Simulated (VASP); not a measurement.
Input of a VASP 6.6.1 run:

INCAR

```
SYSTEM = Cs2Br
  PREC = Accurate
  ENCUT = 600
  EDIFF = 1E-7
  ISMEAR = 0
  SIGMA = 0.1
  LREAL = .False.
  LASPH = .True.
  NELM = 100
  ALGO = Normal
  ISIF = 3
  LWAVE = .False.
  LCHARG = .False.
  GGA = PE
  IBRION = 2
  NSW = 100
  EDIFFG = -0.01
```

KPOINTS

```
Automatic mesh
0
Gamma
  10 10 10
  0 0 0
```

Contents of POSCAR:

```
Cs2Br
1.0
    0.0000000000      4.5464872810      4.5464872810
    4.5464872810      0.0000000000      4.5464872810
    4.5464872810      4.5464872810      0.0000000000
Cs Br
2 1
Direct
    0.7500000000      0.7500000000      0.7500000000
    0.2500000000      0.2500000000      0.2500000000
    0.0000000000      0.0000000000      0.0000000000
```

Potentials or basis: VASP PAW PBE potentials, release 64 (Cs_sv, Br).

Run with:

```sh
$ cat potpaw_PBE.64/Cs_sv/POTCAR potpaw_PBE.64/Br/POTCAR > POTCAR
$ mpirun -np 1 vasp_std > vasp.out
```

Task: Predict the relaxed cell.

Result: a = 6.447 Å, b = 6.447 Å, c = 6.447 Å, α = 60.00°, β = 60.00°, γ = 60.00°.

Task: What does it give for the relaxed volume?

Result: 63.15 Å³/atom.

Final structure:
```
CELL_PARAMETERS angstrom
0.00000 4.55861 4.55861
4.55861 0.00000 4.55861
4.55861 4.55861 0.00000
ATOMIC_POSITIONS crystal
Cs 0.75000 0.75000 0.75000
Cs 0.25000 0.25000 0.25000
Br 0.00000 0.00000 0.00000
```

Caveat: the cell differs from its parent crystal (atoms taken out).

The PBE cell relaxation behind this (3 atoms in its input) took 4.1 min of wall time on one MPI rank of AMD EPYC 9R45 (Zen 5). The host was shared with other jobs.
